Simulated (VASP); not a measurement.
BP: elastic constants with LDA

BP:

```
B P
1.0
     0.00000    2.16923    2.16923
     2.16923    0.00000    2.16923
     2.16923    2.16923    0.00000
B P
1 1
Direct
  0.00000 0.00000 0.00000
  0.75000 0.75000 0.75000
```

```json
{
 "Program": "VASP 6.6.1",
 "Task": "elastic constants",
 "Functional": "LDA",
 "Potentials or basis": "VASP PAW LDA potentials, release 64 (B, P)",
 "Cutoff": "600 eV",
 "k mesh": "12 × 12 × 12",
 "Occupations": "gaussian, width 0.01 eV",
 "Spin": "no spin polarisation",
 "Dipole correction": "no",
 "Ions in elastic constants": "relaxed",
 "Further INCAR settings": "ALGO = Normal; EDIFF = 1e-08; NBANDS = 11; IBRION = 6; POTIM = 0.015; NSW = 1; ISIF = 3"
}
```

| Quantity | Value |
| --- | --- |
| Elastic constants C11, C12, C44 | 449, 154, 229 GPa |
| Voigt bulk modulus | 253 GPa |
| Highest phonon frequency at Γ, LO-TO splitting left out | 907 cm⁻¹ |

Phonon frequencies in cm⁻¹ (negative: imaginary):
| q point | frequencies |
| --- | --- |
| (0.000, 0.000, 0.000) | 0 0 0 907 907 907 |

Elastic tensor in Voigt notation (GPa, in the Cartesian axes of the cell as first typed):
```
449 154 154   0   0   0
154 449 154   0   0   0
154 154 449   0   0   0
  0   0   0 229   0   0
  0   0   0   0 229   0
  0   0   0   0   0 229
```

Clamped-ion elastic tensor (GPa):
```
449 154 154   0   0   0
154 449 154   0   0   0
154 154 449   0   0   0
  0   0   0 286   0   0
  0   0   0   0 286   0
  0   0   0   0   0 286
```

Wall time 6.4 min on 1 thread of Intel(R) Xeon(R) 6975P-C (Granite Rapids) (shared host), peak memory 0.33 GiB.

Pressure term: the cell is under a pressure of 21.8 GPa, the mean of the first three numbers on the first "in kB" line of OUTCAR. By the convention of its IBRION = 6 tables, VASP leaves the pressure out of the nine constants of the upper-left block (C11, C12, …, C33). The slopes of stress against strain, which give the moduli and decide stability, include it. So 21.8 GPa was added to those nine, and the others, such as C44, are unchanged. That makes C11 449 GPa in place of 427, and the Voigt bulk modulus 253 GPa in place of 231.

Caveat: the cell is under stress, which shifts elastic constants.
